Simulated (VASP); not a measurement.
Input of a VASP 6.6.1 run:

INCAR

```
ALGO = Normal
DIPOL = 0.5 0.5 0.618
EDIFF = 1E-6
ENCUT = 520
GGA = PE
GGA_COMPAT = False
IDIPOL = 3
ISIF = 2
ISMEAR = 0
IVDW = 12
LASPH = True
LCHARG = False
LDIPOL = True
LREAL = False
LWAVE = False
NBANDS = 28
NELM = 120
NELMDL = -8
PREC = Accurate
SIGMA = 0.04
```

KPOINTS

```
k-points
0
Gamma
  12 12 1
```

File POSCAR:

```
Zr2CO2
1.0
    3.3300417331      0.0000000000      0.0000000000
   -1.6650208666      2.8839007365      0.0000000000
    0.0000000000      0.0000000000     25.6600000000
O Zr C
2 2 1
Direct
    0.6666666667      0.3333333333      0.5288372532
    0.0000000000      0.0000000000      0.7072214703
    0.0000000000      0.0000000000      0.5636426083
    0.6666666667      0.3333333333      0.6719580852
    0.3333333333      0.6666666667      0.6178609082
```

Potentials or basis: VASP PAW PBE potentials, release 64 (O, Zr_sv, C).

Command:

```console
$ cat potpaw_PBE.64/O/POTCAR potpaw_PBE.64/Zr_sv/POTCAR potpaw_PBE.64/C/POTCAR > POTCAR
$ mpirun -np 1 vasp_std > vasp.out
```

(1) Estimate the band gap on the k mesh.

(2) Estimate the dispersion energy per atom.

(3) Predict the largest force.

## Answers

(1) 1.04 eV (least direct gap 1.79 eV).

(2) -0.206 eV.

(3) 0.169 eV/Å.

Timing: the PBE+D3(BJ) single point behind this (5 atoms in its input) took 5.2 min of wall time on one MPI rank of Intel Xeon 8481C. The host was shared with other jobs.
